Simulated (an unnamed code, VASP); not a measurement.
Au in VASP and in the unnamed code

File POSCAR:

```
Au
1.0
    0.0000000000      2.0617793868      2.0617793868
    2.0617793868      0.0000000000      2.0617793868
    2.0617793868      2.0617793868      0.0000000000
Au
1
Direct
    0.0000000000      0.0000000000      0.0000000000
```

The input INCAR.step1:

```
SYSTEM = Au
ALGO = Normal ; EDIFF = 1E-5
ENCUT = 520 ; GGA = PE
ISIF = 2 ; ISMEAR = -1
LASPH = .TRUE. ; LCHARG = .FALSE.
LREAL = .FALSE. ; LWAVE = .TRUE.
NBANDS = 12 ; NELM = 60
PREC = Accurate ; SIGMA = 0.05
```

File INCAR.step2:

```
SYSTEM = Au
AEXX = 0.25 ; ALGO = Normal
EDIFF = 1E-6 ; ENCUT = 520
GGA = PE ; ISIF = 2
ISMEAR = -1 ; ISTART = 1
LASPH = .TRUE. ; LCHARG = .FALSE.
LHFCALC = .TRUE. ; LREAL = .FALSE.
LWAVE = .FALSE. ; NBANDS = 12
NELM = 60 ; PREC = Accurate
PRECFOCK = Normal ; SIGMA = 0.05
```

The input KPOINTS:

```
k-points
0
G
  6 6 6
  0 0 0
```

Contents of input:

```
crystal:
  lattice:
    - [0.0, 2.0617793868, 2.0617793868]
    - [2.0617793868, 0.0, 2.0617793868]
    - [2.0617793868, 2.0617793868, 0.0]
  atoms:
    - { symbol: Au, position: [0.0, 0.0, 0.0] }
hamiltonian:
  xc: pbe0
  pseudopotentials: { kind: paw }
kpoints:
  mp_grid: { grid: [6, 6, 6] }
scf:
  occupations: { method: fermi_dirac, width: 0.05 }
output:
  forces: true
  stress: true
  eigenvalues: true
  write_density: true
  write_potential: true
  elf: true
  volumetric_format: npy
```

Alike in both runs: task single point; functional PBE0; k mesh 6 × 6 × 6; occupations fermi-dirac, width 0.05 eV; no spin polarisation.

```csv
,VASP,unnamed code
version,VASP 6.6.1,unnamed code
potentials or method,"VASP PAW PBE potentials, release 64 (Au)",unnamed-code PAW
plane-wave cutoff (eV),520,420
valence electrons in the cell,11,19
```

The unnamed code gave:

```
gap on the k mesh at the Fermi level (eV) : none
pressure (GPa)                            : 1.8
```

Question: What did VASP give for the same quantities?

Answer: gap on the k mesh at the Fermi level (eV): none; pressure (GPa): 1.6.

A gap of «none» marks a metal or a gap that the smearing closes. VASP's potentials hold 11 valence electrons a cell and the unnamed code's 19, so a difference there can come from the potentials and not from the codes.

The k mesh is coarse, so the values compare programs but aren't converged. Neither program's run includes spin-orbit coupling.

Cost of the runs:

|  | VASP | unnamed code |
| --- | --- | --- |
| wall time | not given | 20 s |
| run on | 1 core | 2 threads |
| processor | Intel Xeon Platinum 8259CL (Skylake/Cascade Lake) | AMD EPYC 7R13 (Zen 3) |
| GPUs | none | 1 NVIDIA H100 GPU |
| launch command | `mpirun -np 1 vasp_std > vasp.out` | not recorded |

Each run was timed once on a shared host, so it is rough. A run may also have computed things that aren't shown. The unnamed code was a development build.
